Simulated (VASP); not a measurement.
Set up this calculation in VASP 6.6.1, as the native input.

| Item | Value |
| --- | --- |
| Task | relaxation of cell and atoms |
| Functional | PBE |
| Potentials or basis | VASP PAW PBE potentials, release 64 (I, Sb) |
| Cutoff | 500 eV |
| k mesh | 5 × 5 × 5 |
| Occupations | methfessel-paxton, width 0.2299 eV |
| Spin | no spin polarisation |
| Dipole correction | no |
| Further INCAR settings | ALGO = Normal; EDIFF = 1e-07; IBRION = 2; EDIFFG = -0.01; NSW = 60; ISIF = 3 |

The structure of SbI lies in POSCAR:

```
SbI
1.0
    3.8378870000      0.0000000000      0.0000000000
    0.0000000000      3.8378870000      0.0000000000
    0.0000000000      0.0000000000      3.8378870000
I Sb
1 1
Direct
    0.5000000000      0.5000000000      0.5000000000
    0.0000000000      0.0000000000      0.0000000000
```

The input as run:

INCAR

```
SYSTEM = SbI
PREC     = Accurate       ! precision mode
ENCUT    = 500            ! plane-wave cutoff, eV
EDIFF    = 1E-7           ! SCF threshold, eV
ISMEAR   = 1              ! smearing method
SIGMA    = 0.2299         ! smearing width, eV
LREAL    = .FALSE.        ! projectors in reciprocal space
LASPH    = .TRUE.         ! aspherical terms in the spheres
NELM     = 120            ! most SCF steps
ALGO     = Normal         ! electronic algorithm
ISIF     = 3              ! what is computed and relaxed
LWAVE    = .FALSE.        ! write WAVECAR
LCHARG   = .FALSE.        ! write CHGCAR
GGA      = PE             ! functional
IBRION   = 2              ! ionic algorithm
NSW      = 60             ! ionic steps
EDIFFG   = -0.01          ! ionic threshold
GGA_COMPAT= .FALSE.      
NELMIN   = 4
```

KPOINTS

```
regular mesh
0
G
  5 5 5
  0 0 0
```

Potentials or basis: VASP PAW PBE potentials, release 64 (I, Sb).

The run is started by

```bash
$ cat potpaw_PBE.64/I/POTCAR potpaw_PBE.64/Sb/POTCAR > POTCAR
$ mpirun -np 1 vasp_std > vasp.out
```

It gave:

```json
{
 "Relaxed volume": "30.50 Å³/atom",
 "Relaxed cell": "a = 3.937 Å, b = 3.937 Å, c = 3.937 Å, α = 90.00°, β = 90.00°, γ = 90.00°",
 "Space group after relaxing (to 0.1 Å)": "Pm-3m (No. 221)",
 "Energy gained by relaxing": "25.8 meV/atom",
 "Ionic steps": "3",
 "Pressure after relaxing": "0.0 GPa",
 "Band gap on the k mesh": "zero (bands 6 and 7 overlap by 4.54 eV)"
}
```

Caveat: spin-orbit coupling is left out, which moves the levels of the heavy elements.

Wall time 18 s on 1 thread of Intel Xeon 8481C, on a shared host, peak memory 0.16 GiB.
